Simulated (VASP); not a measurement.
# K (Im-3m) in VASP: notebook

The runs below take K through single point, relaxation of cell and atoms, with r2SCAN.

Program: VASP 6.6.1. These are calculated values, not measurements. Logs are shortened: lines on timing, memory, paths and dates and some standing lists are left out, and cuts for length are marked.

## 1. The cell of the first run

It takes space group Im-3m (No. 229, cubic). Conventional cell: a = 5.350 Å, b = 5.350 Å, c = 5.350 Å, α = 90.00°, β = 90.00°, γ = 90.00°.

## 2. Single point, r2SCAN

Contents of POSCAR:

```
K
1.0
   -2.6751224069      2.6751224069      2.6751224069
    2.6751224069     -2.6751224069      2.6751224069
    2.6751224069      2.6751224069     -2.6751224069
K
1
Direct
    0.0000000000      0.0000000000      0.0000000000
```

Contents of INCAR.step1:

```
  PREC = Accurate
  ENCUT = 550
  ISMEAR = 1
  SIGMA = 0.1
  LREAL = False
  LASPH = True
  NELM = 120
  NBANDS = 10
  GGA = PE
  ALGO = Normal
  EDIFF = 1E-5
  LWAVE = True
  LCHARG = False
  GGA_COMPAT = False
```

Contents of INCAR.step2:

```
  PREC = Accurate
  ENCUT = 550
  EDIFF = 1E-6
  ISMEAR = 1
  SIGMA = 0.1
  LREAL = False
  LASPH = True
  NELM = 120
  ALGO = Normal
  ISIF = 2
  LWAVE = False
  LCHARG = True
  METAGGA = R2SCAN
  LMIXTAU = True
  LELF = True
  LVHAR = True
  NBANDS = 10
  ISTART = 1
  GGA_COMPAT = False
```

Contents of KPOINTS:

```
regular mesh
0
Gamma
  6 6 6
```

Potentials or basis: VASP PAW PBE potentials, release 64 (K_sv).

Command:

```console
cat potpaw_PBE.64/K_sv/POTCAR > POTCAR
cp INCAR.step1 INCAR
mpirun -np 1 vasp_std > vasp.out
cp INCAR.step2 INCAR
mpirun -np 1 vasp_std > vasp.out
```

OUTCAR:

```text
PREC = Accurate
   ENCUT = 550
   EDIFF = 1E-6
   ISMEAR = 1
   LREAL = False
   LASPH = True
   NELM = 120
   ISIF = 2
   METAGGA = R2SCAN
   ISTART = 1

 ion  position               nearest neighbor table
   1  0.000  0.000  0.000-

  LATTYP: Found a body centered cubic cell.
 ALAT       =     5.3502448138

  Lattice vectors:

 A1 = (  -2.6751224069,   2.6751224069,   2.6751224069)
 A2 = (   2.6751224069,  -2.6751224069,   2.6751224069)
 A3 = (   2.6751224069,   2.6751224069,  -2.6751224069)

Analysis of symmetry for initial positions (statically):
=====================================================================
 Subroutine PRICEL returns:
 Original cell was already a primitive cell.

 Routine SETGRP: Setting up the symmetry group for a
 body centered cubic supercell.

 Subroutine GETGRP returns: Found 48 space group operations
 (whereof 48 operations were pure point group operations)
 out of a pool of 48 trial point group operations.

The static configuration has the point symmetry O_h .

Analysis of symmetry for dynamics (positions and initial velocities):
=====================================================================
 Subroutine PRICEL returns:
 Original cell was already a primitive cell.

 Routine SETGRP: Setting up the symmetry group for a
 body centered cubic supercell.

 Subroutine GETGRP returns: Found 48 space group operations
 (whereof 48 operations were pure point group operations)
 out of a pool of 48 trial point group operations.

The dynamic configuration has the point symmetry O_h .

 Subroutine INISYM returns: Found 48 space group operations
 (whereof 48 operations are pure point group operations),
 and found     1 'primitive' translations

----------------------------------------------------------------------------------------

                                     Primitive cell

  volume of cell :      76.5757

  direct lattice vectors                    reciprocal lattice vectors
    -2.675122407  2.675122407  2.675122407     0.000000000  0.186907335  0.186907335
     2.675122407 -2.675122407  2.675122407     0.186907335  0.000000000  0.186907335
     2.675122407  2.675122407 -2.675122407     0.186907335  0.186907335  0.000000000

  length of vectors
     4.633447925  4.633447925  4.633447925     0.264326888  0.264326888  0.264326888

  position of ions in fractional coordinates (direct lattice)
     0.000000000  0.000000000  0.000000000

  ion indices of the primitive-cell ions
   primitive index   ion index
                 1           1

----------------------------------------------------------------------------------------

 KPOINTS: regular mesh

Automatic generation of k-mesh.
 Grid dimensions read from file:
 generate k-points for:    6    6    6

 Generating k-lattice:

  Cartesian coordinates                     Fractional coordinates (reciprocal lattice)
     0.000000000  0.031151223  0.031151223     0.166666667  0.000000000  0.000000000
     0.031151223  0.000000000  0.031151223     0.000000000  0.166666667  0.000000000
     0.031151223  0.031151223  0.000000000     0.000000000  0.000000000  0.166666667

  Length of vectors
     0.044054481  0.044054481  0.044054481

  Shift w.r.t. Gamma in fractional coordinates (k-lattice)
     0.000000000  0.000000000  0.000000000

 Subroutine IBZKPT returns following result:
 ===========================================

 Found     16 irreducible k-points:

 Following reciprocal coordinates:
            Coordinates               Weight
  0.000000  0.000000  0.000000      1.000000
  0.166667  0.000000  0.000000     12.000000
  0.333333  0.000000  0.000000     12.000000
  0.500000  0.000000  0.000000      6.000000
  0.166667  0.166667  0.000000     24.000000
  0.333333  0.166667 -0.000000     48.000000
[... 8 lines left out ...]
  0.500000  0.500000  0.333333     12.000000
  0.500000  0.500000  0.500000      1.000000
   k-points           NKPTS =     16   k-points in BZ     NKDIM =     16   number of bands    NBANDS=     10
   number of dos      NEDOS =    301   number of ions     NIONS =      1
   total plane-waves  NPLWV =  46656
   dimension x,y,z NGX =    36 NGY =   36 NGZ =   36
   dimension x,y,z NGXF=    72 NGYF=   72 NGZF=   72
   ions per type =               1
   NGX,Y,Z   is equivalent  to a cutoff of  12.92, 12.92, 12.92 a.u.
   NGXF,Y,Z  is equivalent  to a cutoff of  25.83, 25.83, 25.83 a.u.
 SYSTEM =  unknown system
   PREC   = accura    normal or accurate (medium, high low for compatibility)
   ISTART =      1    job   : 0-new  1-cont  2-samecut
   ICHARG =      0    charge: 1-file 2-atom 10-const
   ISPIN  =      1    spin polarized calculation?
   LNONCOLLINEAR =      F non collinear calculations
   LSORBIT =      F    spin-orbit coupling
   LASPH  =      T    aspherical Exc in radial PAW
   ENCUT  =  550.0 eV  40.42 Ry    6.36 a.u.   8.86  8.86  8.86*2*pi/ulx,y,z
   NELM   =    120;   NELMIN=  2; NELMDL=  0     # of ELM steps
   EDIFF  = 0.1E-05   stopping-criterion for ELM
   LREAL  =      F    real-space projection
   EDIFFG = 0.1E-04   stopping-criterion for IOM
   NSW    =      0    number of steps for IOM
   IBRION =     -1    ionic relax: 0-MD 1-quasi-New 2-CG
   NFREE  =      0    steps in history (QN), initial steepest desc. (CG)
   ISIF   =      2    stress and relaxation
   ISYM   =      2    0-nonsym 1-usesym 2-fastsym
   POTIM  = 0.5000    time-step for ionic-motion
   TEBEG  =    0.0;   TEEND  =   0.0 temperature during run
   PSTRESS=    0.0 pullay stress
   NELECT =       9.0000    total number of electrons
   NUPDOWN=      -1.0000    fix difference up-down
   EMIN   =  10.00;   EMAX   =-10.00  energy-range for DOS
   EFERMI =   0.00;   METHOD = LEGACY
   ISMEAR =     1;   SIGMA  =   0.10  broadening in eV -4-tet -1-fermi 0-gaus
   EFERMI_NEDOS =   21; number of points for ismear=-14 and -15
   IALGO  =     38    algorithm
   IMIX   =      4    mixing-type and parameters
     AMIX     =   0.40;   BMIX     =  1.00
     AMIX_MAG =   1.60;   BMIX_MAG =  1.00
  volume/ion in A,a.u.               =      76.58       516.76
  Fermi-wavevector in a.u.,A,eV,Ry     =   0.801909  1.515389  8.749346  0.643059
  Thomas-Fermi vector in A             =   1.909486
   LORBIT       =      0    0 simple, 1 ext, 2 COOP (PROOUT), +10 PAW based schemes
   METAGGA = R2SCAN    functional components
   LHFCALC =     F    Hartree Fock is set to
   AEXX    =    0.0000 exact exchange contribution
   IVDW    =     0    specifies the selected vdW correction
   LEPSILON=     F    determine dielectric tensor
   LRPA    =     F    only Hartree local field effects (RPA)
 non-spin polarized calculation
 Methfessel and Paxton  Order N= 1 SIGMA  =   0.10
  energy-cutoff  :      550.00
  volume of cell :       76.58
 maximum number of plane-waves:      2258
   NGX = 17   NGY = 17   NGZ = 17

 number of electron       9.0000000 magnetization

 Free energy of the ion-electron system (eV)
  ---------------------------------------------------
  ext. energy  EPLUGINS =         0.00000000
  ---------------------------------------------------
  free energy    TOTEN  =        -5.99079881 eV

  energy without entropy =       -5.98464401  energy(sigma->0) =       -5.98874721

 E-fermi :  -0.1265     XC(G=0):  -5.8052

 val. band max:       -0.4133276910   @ k =   0.1667   0.1667   0.1667
 cond. band min:      -0.1191194438   @ k =   0.3333   0.1667  -0.0000
 fundamental gap:      0.2942082472
 Fermi energy:        -0.1265245239

 k-point     1 :       0.0000    0.0000    0.0000
  band No.  band energies     occupation
      1     -33.8324      2.00000
      2     -16.5066      2.00000
      3     -16.5066      2.00000
      4     -16.5066      2.00000
      5      -2.3967      2.00000
      6       4.5622      0.00000
      7       4.5622      0.00000
      8       4.5622      0.00000
      9       5.5009      0.00000
     10       5.5009      0.00000

 k-point     2 :       0.1667    0.0000    0.0000
  band No.  band energies     occupation
      1     -33.8315      2.00000
      2     -16.5218      2.00000
      3     -16.5116      2.00000
      4     -16.5066      2.00000
      5      -2.0435      2.00000
      6       3.8322      0.00000
      7       4.1402      0.00000
      8       4.8366      0.00000
      9       5.2398      0.00000
     10       5.4164      0.00000

 k-point     3 :       0.3333    0.0000    0.0000
  band No.  band energies     occupation
      1     -33.8297      2.00000
      2     -16.5519      2.00000
      3     -16.5216      2.00000
      4     -16.5066      2.00000
      5      -1.0406      2.00000
      6       2.1574      0.00000
      7       3.5526      0.00000
      8       5.3494      0.00000
      9       5.5099      0.00000
     10       5.6318      0.00000

 k-point     4 :       0.5000    0.0000    0.0000
  band No.  band energies     occupation
      1     -33.8288      2.00000
      2     -16.5667      2.00000
      3     -16.5266      2.00000
      4     -16.5066      2.00000
      5       0.4214     -0.00000
      6       0.4694     -0.00000
      7       3.3237      0.00000
      8       5.1984      0.00000
      9       6.0545      0.00000
     10       6.1080      0.00000

 k-point     5 :       0.1667    0.1667    0.0000
  band No.  band energies     occupation
      1     -33.8301      2.00000
      2     -16.5422      2.00000
      3     -16.5179      2.00000
      4     -16.5101      2.00000
      5      -1.3648      2.00000
      6       2.9048      0.00000
      7       3.3559      0.00000
      8       5.1056      0.00000
      9       5.2028      0.00000
     10       5.8443      0.00000

 k-point     6 :       0.3333    0.1667   -0.0000
  band No.  band energies     occupation
      1     -33.8288      2.00000
      2     -16.5590      2.00000
      3     -16.5296      2.00000
      4     -16.5113      2.00000
      5      -0.1191      0.87504
      6       1.4476     -0.00000
      7       2.8125      0.00000
      8       4.9569      0.00000
      9       5.6199      0.00000
     10       6.0656      0.00000
[... 79 lines left out ...]
 k-point    13 :      -0.3333    0.5000    0.1667
  band No.  band energies     occupation
      1     -33.8278      2.00000
      2     -16.5549      2.00000
      3     -16.5415      2.00000
      4     -16.5220      2.00000
      5       0.4255     -0.00000
      6       1.6409     -0.00000
      7       2.5053      0.00000
      8       4.4335      0.00000
      9       4.9881      0.00000
     10       6.0871      0.00000

 k-point    14 :      -0.3333    0.3333    0.3333
  band No.  band energies     occupation
      1     -33.8275      2.00000
      2     -16.5460      2.00000
      3     -16.5383      2.00000
      4     -16.5383      2.00000
      5       0.1443     -0.00087
      6       2.2305      0.00000
      7       3.5139      0.00000
      8       3.5140      0.00000
      9       4.2992      0.00000
     10       5.9932      0.00000

 k-point    15 :       0.5000    0.5000    0.3333
  band No.  band energies     occupation
      1     -33.8267      2.00000
      2     -16.5539      2.00000
      3     -16.5439      2.00000
      4     -16.5390      2.00000
      5       1.1828     -0.00000
      6       1.4704     -0.00000
      7       3.1571      0.00000
      8       3.4714      0.00000
      9       4.3295      0.00000
     10       6.5713      0.00000

 k-point    16 :       0.5000    0.5000    0.5000
  band No.  band energies     occupation
      1     -33.8260      2.00000
      2     -16.5496      2.00000
      3     -16.5496      2.00000
      4     -16.5496      2.00000
      5       1.6501     -0.00000
      6       1.6501     -0.00000
      7       3.5123      0.00000
      8       3.5124      0.00000
      9       3.5124      0.00000
     10       6.0775      0.00000

------------------------ aborting loop because EDIFF is reached ----------------------------------------

  FORCE on cell =-STRESS in cart. coord.  units (eV):
  Direction    XX          YY          ZZ          XY          YZ          ZX
  --------------------------------------------------------------------------------------
  -------------------------------------------------------------------------------------
  Total        0.0006983      0.0006983      0.0006983      0.0000000     -0.0000000      0.0000000
  in kB        0.0146114      0.0146114      0.0146114      0.0000000     -0.0000000      0.0000000
  external PRESSURE =       0.0146114 kB  Pullay stress =       0.0000000 kB

 VOLUME and BASIS-vectors are now :
 -----------------------------------------------------------------------------
  energy-cutoff  :      550.00
  volume of cell :       76.58
      direct lattice vectors                 reciprocal lattice vectors
    -2.675122407  2.675122407  2.675122407     0.000000000  0.186907335  0.186907335
     2.675122407 -2.675122407  2.675122407     0.186907335  0.000000000  0.186907335
     2.675122407  2.675122407 -2.675122407     0.186907335  0.186907335  0.000000000

 POSITION                                       TOTAL-FORCE (eV/Angst)
 -----------------------------------------------------------------------------------
      0.00000      0.00000      0.00000         0.000000      0.000000      0.000000
 -----------------------------------------------------------------------------------
    total drift:                               -0.000000      0.000000      0.000000

  FREE ENERGIE OF THE ION-ELECTRON SYSTEM (eV)
  ---------------------------------------------------
  free  energy   TOTEN  =        -5.9907988057 eV

  energy  without entropy=       -5.9846440066  energy(sigma->0) =       -5.98874721
```

Run time: 56 s. Hardware: 1 thread of Intel Xeon 8481C, shared host; peak memory 0.21 GiB.

Results:

```
Free energy            : -5.9908 eV
Pressure               : 0.0 GPa
Band gap on the k mesh : zero (an odd number of electrons rules out a gap without spin polarisation)
```

Caveat: the PAW data sets were made with another functional, which shifts forces and pressure a little.

## 3. Relaxation of cell and atoms, r2SCAN

This run uses another cell than the first one, of 71.32 Å³/atom.

Contents of POSCAR:

```
K
1.0
   -2.6125000000      2.6125000000      2.6125000000
    2.6125000000     -2.6125000000      2.6125000000
    2.6125000000      2.6125000000     -2.6125000000
K
1
Direct
    0.0000000000      0.0000000000      0.0000000000
```

Contents of INCAR.step1:

```
SYSTEM = K
ALGO = Normal ; EDIFF = 1E-5
EDIFFG = -0.005 ; ENCUT = 550
GGA = PE ; GGA_COMPAT = .False.
IBRION = 2 ; ISIF = 3
ISMEAR = 1 ; LASPH = .True.
LCHARG = .False. ; LREAL = .False.
LWAVE = .True. ; NELM = 120
NELMIN = 4 ; NSW = 100
PREC = Accurate ; SIGMA = 0.1
```

Contents of INCAR.step2:

```
SYSTEM = K
ALGO = Normal ; EDIFF = 1E-7
EDIFFG = -0.02 ; ENCUT = 550
GGA_COMPAT = .False. ; IBRION = 2
ISIF = 3 ; ISMEAR = 1
ISTART = 1 ; LASPH = .True.
LCHARG = .False. ; LMIXTAU = .True.
LREAL = .False. ; LWAVE = .False.
METAGGA = R2SCAN ; NELM = 120
NELMIN = 4 ; NSW = 80
PREC = Accurate ; SIGMA = 0.1
```

Contents of KPOINTS:

```
k-points
0
Gamma
  6 6 6
  0 0 0
```

Potentials or basis: VASP PAW PBE potentials, release 64 (K_sv).

Command:

```console
cat potpaw_PBE.64/K_sv/POTCAR > POTCAR
cp INCAR.step1 INCAR
mpirun -np 1 vasp_std > vasp.out
cp INCAR.step2 INCAR
mpirun -np 1 vasp_std > vasp.out
```

Wall time 3.6 min (1 thread of Intel Xeon 8481C, shared host); peak memory 0.22 GiB.

Results (log left out):

```yaml
Free_energy: -5.9899 eV
Relaxed_volume: 76.77 Å³/atom
Relaxed_cell: a = 4.637 Å, b = 4.637 Å, c = 4.637 Å, α = 109.47°, β = 109.47°, γ = 109.47°
Space_group_after_relaxing_to_0.1_Å: Im-3m (No. 229)
Energy_gained_by_relaxing: 4.5 meV/atom
Ionic_steps: 3
Pressure_after_relaxing: 0.0 GPa
Band_gap_on_the_k_mesh: zero (an odd number of electrons rules out a gap without spin polarisation)
```

The path:
| step | energy change (eV) | largest force (eV/Å) | pressure (GPa) | volume (Å³) |
| --- | --- | --- | --- | --- |
| 1 | 0.0000 | 0.0000 | 0.29 | 71.32 |
| 2 | -0.0021 | 0.0000 | 0.22 | 72.66 |
| 3 | -0.0045 | 0.0000 | 0.00 | 76.77 |

Final structure:
```yaml
crystal:
  lattice:
    - [-2.67743, 2.67743, 2.67743]
    - [2.67743, -2.67743, 2.67743]
    - [2.67743, 2.67743, -2.67743]
  atoms:
    - { symbol: K, position: [0.00000, 0.00000, 0.00000] }
```

Levels at points of the mesh, in eV from the Fermi level:
```csv
k point,band 2,band 3,band 4,band 5,band 6,band 7
"(0.00, 0.00, 0.00)",-16.38,-16.38,-16.38,-2.27,4.69,4.69
"(0.50, 0.00, 0.00)",-16.44,-16.40,-16.38,0.55,0.59,3.45
"(0.50, 0.50, 0.50)",-16.42,-16.42,-16.42,1.78,1.78,3.63
```

Caveat: the PAW data sets were made with another functional, which shifts forces and pressure a little.

The gap in the log of VASP goes by the Fermi energy; the results here count the filled bands.